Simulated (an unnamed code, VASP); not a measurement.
**One calculation of HfH, two programs**

```
Hf H
1.0
     0.00000    2.27159    2.27159
     2.27159    0.00000    2.27159
     2.27159    2.27159    0.00000
Hf H
1 1
Direct
  0.00000 0.00000 0.00000
  0.50000 0.50000 0.50000
```

Change from the starting cell: species swapped into the NaH type (Fm-3m, No. 225).

Alike in both runs: functional PBE; k mesh 22 × 22 × 22; occupations gaussian, width 0.1 eV; no spin polarisation.

The unnamed code relaxed the structure, and its values are those at the end. VASP's run is a single point on that final structure, the one shown.

```csv
,VASP,unnamed code
version,VASP 6.6.1,unnamed code
potentials or method,"VASP PAW PBE potentials, release 64 (Hf_pv, H)","scalar-relativistic, plane waves, PAW"
plane-wave cutoff (eV),520,420
valence electrons in the cell,11,27
```

|  | VASP | unnamed code | unnamed code less VASP |
| --- | --- | --- | --- |
| gap on the k mesh at the Fermi level (eV) | none | none | - |
| pressure (GPa) | -0.7 | 0.0 | +0.72 |

A gap of «none» marks a metal or a gap that the smearing closes. The functional is the same, so the differences come from potentials, cutoffs and numerics. VASP's potentials hold 11 valence electrons a cell and the unnamed code's 27, so a difference there can come from the potentials and not from the codes.

Spin-orbit coupling is off throughout.

Run times:

|  | unnamed code | VASP |
| --- | --- | --- |
| wall time | 48 s | not given |
| run on | 1 thread | 1 core |
| processor | Arm Neoverse V1 | virtual AMD Turin |
| launch command | `dft run input.yaml --threads 1 --pin off --max-ram 2560MiB --backend cpu --events-out ev --progress --plain --runs-dir out` | `mpirun -np 1 vasp_std > vasp.out` |

Each run was timed once on a host shared with other jobs, which can slow it. The unnamed code's time covers its whole relaxation, of 5 steps. The unnamed code was a development build.
